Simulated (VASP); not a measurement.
# Sn2Te (Fd-3m) in VASP: single point with PBE

Aim: the single point of Sn2Te with PBE.

Program: VASP 6.6.1. These are calculated values, not measurements. Logs are shortened: lines on timing, memory, paths and dates and some standing lists are left out, and cuts for length are marked.

## Step 1: The cell of the first run

It takes space group Fd-3m (No. 227, cubic). Conventional cell: a = 8.946 Å, b = 8.946 Å, c = 8.946 Å, α = 90.00°, β = 90.00°, γ = 90.00°. Within 4.2 Å of Sn (site symmetry -3m) lie 6 Sn at 3.16 Å and 6 Te at 3.71 Å. Te (site symmetry -43m) has 12 Sn at 3.71 Å and 4 Te at 3.87 Å within 4.9 Å.

The cell was generated, and may not be a known phase.

## Step 2: Single point, PBE

Contents of INCAR:

```
SYSTEM = Sn2Te
ALGO = Normal
EDIFF = 1E-6
ENCUT = 500
GGA = PE
GGA_COMPAT = .False.
ISIF = 2
ISMEAR = 0
LASPH = .True.
LCHARG = .True.
LELF = .True.
LREAL = .False.
LVHAR = .True.
LWAVE = .False.
NBANDS = 43
NELM = 120
PREC = Accurate
SIGMA = 0.2
```

Contents of KPOINTS:

```
k-points
0
Gamma
  3 3 3
  0 0 0
```

Contents of POSCAR:

```
Sn2Te
1.0
    0.0000000000      4.4728925481      4.4728925481
    4.4728925481      0.0000000000      4.4728925481
    4.4728925481      4.4728925481      0.0000000000
Sn Te
4 2
Direct
    0.6250000000      0.6250000000      0.6250000000
    0.1250000000      0.6250000000      0.6250000000
    0.6250000000      0.6250000000      0.1250000000
    0.6250000000      0.1250000000      0.6250000000
    0.0000000000      0.0000000000      0.0000000000
    0.2500000000      0.2500000000      0.2500000000
```

Potentials or basis: VASP PAW PBE potentials, release 64 (Sn_d, Te).

Launch:

```
$ cat potpaw_PBE.64/Sn_d/POTCAR potpaw_PBE.64/Te/POTCAR > POTCAR
$ mpirun -np 1 vasp_std > vasp.out
```

OUTCAR:

```text
SYSTEM = Sn2Te
   EDIFF = 1E-6
   ENCUT = 500
   GGA = PE
   ISIF = 2
   ISMEAR = 0
   LASPH = .True.
   LREAL = .False.
   NELM = 120
   PREC = Accurate

 ion  position               nearest neighbor table
   1  0.625  0.625  0.625-   2 3.16   3 3.16   4 3.16   3 3.16   4 3.16   2 3.16   6 3.71   5 3.71
                             6 3.71   5 3.71   6 3.71   5 3.71
   2  0.125  0.625  0.625-   1 3.16   3 3.16   4 3.16   1 3.16   3 3.16   4 3.16   5 3.71   6 3.71
                             5 3.71   6 3.71   6 3.71   5 3.71
   3  0.625  0.625  0.125-   1 3.16   1 3.16   2 3.16   4 3.16   4 3.16   2 3.16   6 3.71   5 3.71
                             6 3.71   5 3.71   6 3.71   5 3.71
   4  0.625  0.125  0.625-   1 3.16   3 3.16   1 3.16   2 3.16   3 3.16   2 3.16   6 3.71   5 3.71
                             6 3.71   5 3.71   6 3.71   5 3.71
   5  0.000  0.000  0.000-   3 3.71   4 3.71   2 3.71   3 3.71   2 3.71   4 3.71   1 3.71   1 3.71
                             1 3.71   2 3.71   3 3.71   4 3.71
   6  0.250  0.250  0.250-   2 3.71   4 3.71   2 3.71   3 3.71   3 3.71   4 3.71   1 3.71   4 3.71
                             1 3.71   1 3.71   2 3.71   3 3.71

  LATTYP: Found a face centered cubic cell.
 ALAT       =     8.9457850962

  Lattice vectors:

 A1 = (   0.0000000000,   4.4728925481,   4.4728925481)
 A2 = (   4.4728925481,   0.0000000000,   4.4728925481)
 A3 = (   4.4728925481,   4.4728925481,   0.0000000000)

Analysis of symmetry for initial positions (statically):
=====================================================================
 Subroutine PRICEL returns:
 Original cell was already a primitive cell.

 Routine SETGRP: Setting up the symmetry group for a
 face centered cubic supercell.

 Subroutine GETGRP returns: Found 48 space group operations
 (whereof 24 operations were pure point group operations)
 out of a pool of 48 trial point group operations.

The static configuration has the point symmetry T_d .
 The point group associated with its full space group is O_h .

Analysis of symmetry for dynamics (positions and initial velocities):
=====================================================================
 Subroutine PRICEL returns:
 Original cell was already a primitive cell.

 Routine SETGRP: Setting up the symmetry group for a
 face centered cubic supercell.

 Subroutine GETGRP returns: Found 48 space group operations
 (whereof 24 operations were pure point group operations)
 out of a pool of 48 trial point group operations.

The dynamic configuration has the point symmetry T_d .
 The point group associated with its full space group is O_h .

 Subroutine INISYM returns: Found 48 space group operations
 (whereof 24 operations are pure point group operations),
 and found     1 'primitive' translations

----------------------------------------------------------------------------------------

                                     Primitive cell

  volume of cell :     178.9762

  direct lattice vectors                    reciprocal lattice vectors
     0.000000000  4.472892548  4.472892548    -0.111784487  0.111784487  0.111784487
     4.472892548  0.000000000  4.472892548     0.111784487 -0.111784487  0.111784487
     4.472892548  4.472892548  0.000000000     0.111784487  0.111784487 -0.111784487

  length of vectors
     6.325625305  6.325625305  6.325625305     0.193616411  0.193616411  0.193616411

  position of ions in fractional coordinates (direct lattice)
     0.625000000  0.625000000  0.625000000
     0.125000000  0.625000000  0.625000000
     0.625000000  0.625000000  0.125000000
     0.625000000  0.125000000  0.625000000
     0.000000000  0.000000000  0.000000000
     0.250000000  0.250000000  0.250000000

  ion indices of the primitive-cell ions
   primitive index   ion index
                 1           1
                 2           2
                 3           3
                 4           4
                 5           5
                 6           6

----------------------------------------------------------------------------------------

 KPOINTS: k-points

Automatic generation of k-mesh.
 Grid dimensions read from file:
 generate k-points for:    3    3    3

 Generating k-lattice:

  Cartesian coordinates                     Fractional coordinates (reciprocal lattice)
    -0.037261496  0.037261496  0.037261496     0.333333333  0.000000000  0.000000000
     0.037261496 -0.037261496  0.037261496     0.000000000  0.333333333  0.000000000
     0.037261496  0.037261496 -0.037261496     0.000000000  0.000000000  0.333333333

  Length of vectors
     0.064538804  0.064538804  0.064538804

  Shift w.r.t. Gamma in fractional coordinates (k-lattice)
     0.000000000  0.000000000  0.000000000

 Subroutine IBZKPT returns following result:
 ===========================================

 Found      4 irreducible k-points:

 Following reciprocal coordinates:
            Coordinates               Weight
  0.000000  0.000000  0.000000      1.000000
  0.333333  0.000000  0.000000      8.000000
  0.333333  0.333333  0.000000      6.000000
 -0.333333  0.333333  0.000000     12.000000
   k-points           NKPTS =      4   k-points in BZ     NKDIM =      4   number of bands    NBANDS=     43
   number of dos      NEDOS =    301   number of ions     NIONS =      6
   total plane-waves  NPLWV = 110592
   dimension x,y,z NGX =    48 NGY =   48 NGZ =   48
   dimension x,y,z NGXF=    96 NGYF=   96 NGZF=   96
   ions per type =               4   2
   NGX,Y,Z   is equivalent  to a cutoff of  12.62, 12.62, 12.62 a.u.
   NGXF,Y,Z  is equivalent  to a cutoff of  25.23, 25.23, 25.23 a.u.
 SYSTEM =  Sn2Te
   PREC   = accura    normal or accurate (medium, high low for compatibility)
   ISTART =      0    job   : 0-new  1-cont  2-samecut
   ICHARG =      2    charge: 1-file 2-atom 10-const
   ISPIN  =      1    spin polarized calculation?
   LNONCOLLINEAR =      F non collinear calculations
   LSORBIT =      F    spin-orbit coupling
   LASPH  =      T    aspherical Exc in radial PAW
   ENCUT  =  500.0 eV  36.75 Ry    6.06 a.u.  11.53 11.53 11.53*2*pi/ulx,y,z
   NELM   =    120;   NELMIN=  2; NELMDL= -5     # of ELM steps
   EDIFF  = 0.1E-05   stopping-criterion for ELM
   LREAL  =      F    real-space projection
[... 7 lines left out ...]
   TEBEG  =    0.0;   TEEND  =   0.0 temperature during run
   PSTRESS=    0.0 pullay stress
   NELECT =      68.0000    total number of electrons
   NUPDOWN=      -1.0000    fix difference up-down
   EMIN   =  10.00;   EMAX   =-10.00  energy-range for DOS
   EFERMI =   0.00;   METHOD = LEGACY
   ISMEAR =     0;   SIGMA  =   0.20  broadening in eV -4-tet -1-fermi 0-gaus
   EFERMI_NEDOS =   21; number of points for ismear=-14 and -15
   IALGO  =     38    algorithm
   IMIX   =      4    mixing-type and parameters
     AMIX     =   0.40;   BMIX     =  1.00
     AMIX_MAG =   1.60;   BMIX_MAG =  1.00
  volume/ion in A,a.u.               =      29.83       201.30
  Fermi-wavevector in a.u.,A,eV,Ry     =   1.185712  2.240671 19.128618  1.405914
  Thomas-Fermi vector in A             =   2.321900
   LORBIT       =      0    0 simple, 1 ext, 2 COOP (PROOUT), +10 PAW based schemes
   GGA     = PE    functional components
   LHFCALC =     F    Hartree Fock is set to
   AEXX    =    0.0000 exact exchange contribution
   IVDW    =     0    specifies the selected vdW correction
   LEPSILON=     F    determine dielectric tensor
   LRPA    =     F    only Hartree local field effects (RPA)
 non-spin polarized calculation
 Gauss-broadening in eV      SIGMA  =   0.20
  energy-cutoff  :      500.00
  volume of cell :      178.98
 maximum number of plane-waves:      4573
 NGX is ok and might be reduce to    48

 number of electron      68.0000033 magnetization

 Free energy of the ion-electron system (eV)
  ---------------------------------------------------
  ext. energy  EPLUGINS =         0.00000000
  ---------------------------------------------------
  free energy    TOTEN  =       -20.54102611 eV

  energy without entropy =      -20.46188442  energy(sigma->0) =      -20.50145527

 E-fermi :   7.2465     XC(G=0):  -9.8783

 val. band max:        6.6785511275   @ k =   0.3333   0.0000   0.0000
 cond. band min:       7.3322550471   @ k =  -0.3333   0.3333   0.0000
 fundamental gap:      0.6537039196
 Fermi energy:         7.2464982754

 k-point     1 :       0.0000    0.0000    0.0000
  band No.  band energies     occupation
      1     -14.8061      2.00000
      2     -14.7646      2.00000
      3     -14.7646      2.00000
      4     -14.7486      2.00000
      5     -14.7486      2.00000
      6     -14.7486      2.00000
[... 35 lines left out ...]
     42      12.7028      0.00000
     43      14.3959      0.00000

 k-point     2 :       0.3333    0.0000    0.0000
  band No.  band energies     occupation
      1     -14.7750      2.00000
      2     -14.7541      2.00000
      3     -14.7541      2.00000
      4     -14.7183      2.00000
      5     -14.6891      2.00000
      6     -14.6891      2.00000
[... 35 lines left out ...]
     42      12.3521      0.00000
     43      13.2571      0.00000

 k-point     3 :       0.3333    0.3333    0.0000
  band No.  band energies     occupation
      1     -14.7627      2.00000
      2     -14.7460      2.00000
      3     -14.7264      2.00000
      4     -14.6943      2.00000
      5     -14.6920      2.00000
      6     -14.6920      2.00000
[... 35 lines left out ...]
     42      10.5101      0.00000
     43      12.9792      0.00000

 k-point     4 :      -0.3333    0.3333    0.0000
  band No.  band energies     occupation
      1     -14.7542      2.00000
      2     -14.7210      2.00000
      3     -14.7029      2.00000
      4     -14.7028      2.00000
      5     -14.6752      2.00000
      6     -14.6635      2.00000
[... 35 lines left out ...]
     42       9.9263      0.00000
     43      10.8953      0.00000

------------------------ aborting loop because EDIFF is reached ----------------------------------------

  FORCE on cell =-STRESS in cart. coord.  units (eV):
  Direction    XX          YY          ZZ          XY          YZ          ZX
  --------------------------------------------------------------------------------------
  -------------------------------------------------------------------------------------
  Total       -0.2119539     -0.2119539     -0.2119539      0.0000000      0.0000000      0.0000000
  in kB       -1.8973900     -1.8973900     -1.8973900      0.0000000      0.0000000      0.0000000
  external PRESSURE =      -1.8973900 kB  Pullay stress =       0.0000000 kB

 VOLUME and BASIS-vectors are now :
 -----------------------------------------------------------------------------
  energy-cutoff  :      500.00
  volume of cell :      178.98
      direct lattice vectors                 reciprocal lattice vectors
     0.000000000  4.472892548  4.472892548    -0.111784487  0.111784487  0.111784487
     4.472892548  0.000000000  4.472892548     0.111784487 -0.111784487  0.111784487
     4.472892548  4.472892548  0.000000000     0.111784487  0.111784487 -0.111784487

 POSITION                                       TOTAL-FORCE (eV/Angst)
 -----------------------------------------------------------------------------------
      5.59112      5.59112      5.59112        -0.000000      0.000000      0.000000
      5.59112      3.35467      3.35467        -0.000000      0.000000      0.000000
      3.35467      3.35467      5.59112        -0.000000      0.000000      0.000000
      3.35467      5.59112      3.35467        -0.000000      0.000000      0.000000
      0.00000      0.00000      0.00000         0.000000      0.000000      0.000000
      2.23645      2.23645      2.23645        -0.000000     -0.000000     -0.000000
 -----------------------------------------------------------------------------------
    total drift:                                0.000000      0.000000      0.000000

  FREE ENERGIE OF THE ION-ELECTRON SYSTEM (eV)
  ---------------------------------------------------
  free  energy   TOTEN  =       -20.5410261090 eV

  energy  without entropy=      -20.4618844213  energy(sigma->0) =      -20.50145527
```

Run time: 74 s. Hardware: 1 thread of Intel Xeon 8481C, shared host; peak memory 0.3 GiB.

Results:

```yaml
Free_energy: -20.5410 eV
Pressure: -0.2 GPa
Band_gap_on_the_k_mesh: zero (bands 34 and 35 overlap by 1.59 eV)
```

Caveat: the k points lie up to 0.41 Å⁻¹ apart, too coarse for converged energies and pressures of a metal; spin-orbit coupling is left out, which moves the levels of the heavy elements.

The gap in the log of VASP goes by the Fermi energy; the results here count the filled bands.